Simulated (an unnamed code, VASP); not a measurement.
One calculation of Sn, two programs

File INCAR:

```
SYSTEM = Sn
  ALGO = Normal
  EDIFF = 1E-6
  ENCUT = 400
  GGA = PE
  GGA_COMPAT = .FALSE.
  ISIF = 2
  ISMEAR = 0
  LASPH = .TRUE.
  LCHARG = .TRUE.
  LELF = .TRUE.
  LREAL = .FALSE.
  LVHAR = .TRUE.
  LWAVE = .FALSE.
  NBANDS = 28
  NELM = 120
  PREC = Accurate
  SIGMA = 0.1
```

Contents of KPOINTS:

```
k-points
0
G
  12 10 4
  0 0 0
```

Contents of POSCAR:

```
Sn
1.0
    3.1321000000      0.0000000000      0.0000000000
    0.0000000000      3.2344192323      0.0000000000
    0.0000000000      0.0000000000     11.6216409558
Sn
3
Direct
    0.0000000000      0.5000000000      0.2560430000
    0.0000000000      0.0000000000      0.5000000000
    0.0000000000      0.5000000000      0.7439570000
```

Input for the unnamed code:

```yaml
crystal:
  lattice:
    - [3.1321, 0.0, 0.0]
    - [0.0, 3.2344192323, 0.0]
    - [0.0, 0.0, 11.6216409558]
  atoms:
    - { symbol: Sn, position: [0.0, 0.5, 0.256043] }
    - { symbol: Sn, position: [0.0, 0.0, 0.5] }
    - { symbol: Sn, position: [0.0, 0.5, 0.743957] }
basis:
  ecutwfc: 420
  fft_grid_basis: typed
kpoints:
  mp_grid: { grid: [12, 10, 4] }
hamiltonian:
  xc: pbe
scf:
  occupations: { method: gaussian, width: 0.1 }
output:
  forces: true
  stress: true
  eigenvalues: true
  bader: true
  write_density: true
  volumetric_format: npy
```

Alike in both runs: task single point; functional PBE; k mesh 12 × 10 × 4; occupations gaussian, width 0.1 eV; no spin polarisation.

```csv
,VASP,unnamed code
version,VASP 6.6.1,unnamed code
potentials or method,"VASP PAW PBE potentials, release 64 (Sn_d), cutoff 400 eV","scalar-relativistic, plane waves, PAW"
valence electrons in the cell,42,42
```

|  | VASP | unnamed code | unnamed code less VASP |
| --- | --- | --- | --- |
| gap on the k mesh at the Fermi level (eV) | none | none | - |
| rms of the force components (eV/Å) | 0.047 | 0.047 | +0.0008 |

Atom by atom the forces differ by 0.001 eV/Å (rms over components). A gap of «none» marks a metal or a gap that the smearing closes.

How long it took:

|  | unnamed code | VASP |
| --- | --- | --- |
| wall time | 27 s | not given |
| run on | 1 thread | 1 core |
| processor | Arm Neoverse V1 | Intel Xeon 8259CL |
| launch command | `dft run input.yaml --threads 1 --pin off --max-ram 2560MiB --backend cpu --events-out ev --progress --plain --runs-dir out` | `mpirun -np 1 vasp_std > vasp.out` |

Each run was timed once on a shared host, so it is rough. A run may also have computed things that aren't shown. The unnamed code was a development build.
